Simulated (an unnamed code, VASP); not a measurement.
BAs in VASP and in the unnamed code

INCAR

```
PREC = Accurate
ENCUT = 600
EDIFF = 1E-6
ISMEAR = 0
SIGMA = 0.1
LREAL = False
LASPH = True
NELM = 80
ALGO = Normal
ISIF = 3
LWAVE = False
LCHARG = False
GGA = PE
IBRION = 2
NSW = 90
EDIFFG = -0.04
```

The input KPOINTS:

```
Automatic mesh
0
Gamma
  6 6 6
```

File POSCAR:

```
BAs
1.0
    3.2163962700      0.0000000000      0.0000000000
    0.0000000000      3.2163962700      0.0000000000
    0.0000000000      0.0000000000      3.4857620800
B As
1 1
Direct
    0.5000000000      0.5000000000      0.7059250600
    0.0000000000      0.0000000000      0.7864291500
```

Input for the unnamed code:

```yaml
crystal:
  lattice:
    - [3.21639627, 0.0, 0.0]
    - [0.0, 3.21639627, 0.0]
    - [0.0, 0.0, 3.48576208]
  atoms:
    - { symbol: B, position: [0.5, 0.5, 0.70592506] }
    - { symbol: As, position: [0.0, 0.0, 0.78642915] }
basis:
  ecutwfc: 420
kpoints:
  mp_grid: { grid: [6, 6, 6] }
hamiltonian:
  xc: pbe
scf:
  occupations: { method: gaussian, width: 0.1 }
  lower_state_search: "off"
output:
  forces: true
  stress: true
  eigenvalues: true
relax:
  adjacent_minimum: "off"
  f_tol: 0.04
  max_steps: 70
  cell: { stress_tol: 0.4 }
```

Alike in both runs: task relaxation of cell and atoms; functional PBE; k mesh 6 × 6 × 6; occupations gaussian, width 0.1 eV; no spin polarisation.

|  | VASP | unnamed code |
| --- | --- | --- |
| version | VASP 6.6.1 | unnamed code |
| potentials or method | VASP PAW PBE potentials, release 64 (B, As), cutoff 600 eV | scalar-relativistic, plane waves, PAW |
| valence electrons in the cell | 8 | 18 |

The unnamed code gave:

* gap on the k mesh at the Fermi level, each at its own relaxed structure (eV): none
* relaxed volume (Å³/atom): 13.38
* relaxed cell length with the largest relative difference (Å): 2.704

Estimate VASP's values.

gap on the k mesh at the Fermi level, each at its own relaxed structure (eV): none; relaxed volume (Å³/atom): 13.37; relaxed cell length with the largest relative difference (Å): 2.703.

A gap of «none» marks a metal or a gap that the smearing closes. VASP's potentials hold 8 valence electrons a cell and the unnamed code's 18, so a difference there can come from the potentials and not from the codes.

Noted on VASP's run: the volume moved by over 15 %.

How long it took:

|  | VASP | unnamed code |
| --- | --- | --- |
| wall time | not given | 83 s |
| run on | 1 core | 1 thread |
| processor | Intel Xeon 6975P-C (Granite Rapids) | Intel Xeon at 2.5 GHz (Skylake/Cascade Lake) |
| launch command | `mpirun -np 1 vasp_std > vasp.out` | `dft run input.yaml --threads 1 --pin off --max-ram 2560MiB --backend cpu --events-out ev --progress --plain --runs-dir out` |

Each run was timed once on a shared host, so it is rough. The unnamed code's time covers its whole relaxation, of 10 steps. The unnamed code was a development build.
